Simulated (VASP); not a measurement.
Here is a VASP 6.6.1 calculation.

INCAR

```
SYSTEM = SnO
  PREC = Accurate
  ENCUT = 600
  EDIFF = 1E-6
  ISMEAR = 0
  SIGMA = 0.02
  LREAL = .False.
  LASPH = .True.
  NELM = 80
  ALGO = Normal
  ISIF = 4
  LWAVE = .False.
  LCHARG = .False.
  GGA = PE
  IBRION = 2
  NSW = 50
  EDIFFG = -0.01
```

Contents of KPOINTS:

```
Automatic mesh
0
Gamma
  10 10 8
  0 0 0
```

File POSCAR:

```
SnO
1.0
    3.8146583586      0.0000000000      0.0000000000
    0.0000000000      3.8146583586      0.0000000000
    0.0000000000      0.0000000000      4.8963242044
Sn O
2 2
Direct
    0.5000000000      0.0000000000      0.2343408459
    0.0000000000      0.5000000000      0.7656591541
    0.0000000000      0.0000000000      0.0000000000
    0.5000000000      0.5000000000      0.0000000000
```

Potentials or basis: VASP PAW PBE potentials, release 64 (Sn_d, O).

Command:

```sh
$ cat potpaw_PBE.64/Sn_d/POTCAR potpaw_PBE.64/O/POTCAR > POTCAR
$ mpirun -np 1 vasp_std > vasp.out
```

Task: Estimate the band gap on the k mesh.

Result: 0.09 eV (least direct gap 1.93 eV).

Forces on the atoms (eV/Å):
```
Sn   0.000  0.000  0.006
Sn   0.000  0.000 -0.006
O    0.000  0.000  0.000
O    0.000  0.000  0.000
```

Caveat: semilocal functionals underestimate gaps, and a narrow one can read as zero; spin-orbit coupling is left out, which moves the levels of the heavy elements. A k mesh can miss the band edges.

The PBE cell relaxation behind this (4 atoms in its input) took 7.6 min on one MPI rank of Intel Xeon Platinum 8259CL (Skylake/Cascade Lake). The host was shared with other jobs, which can slow a run.
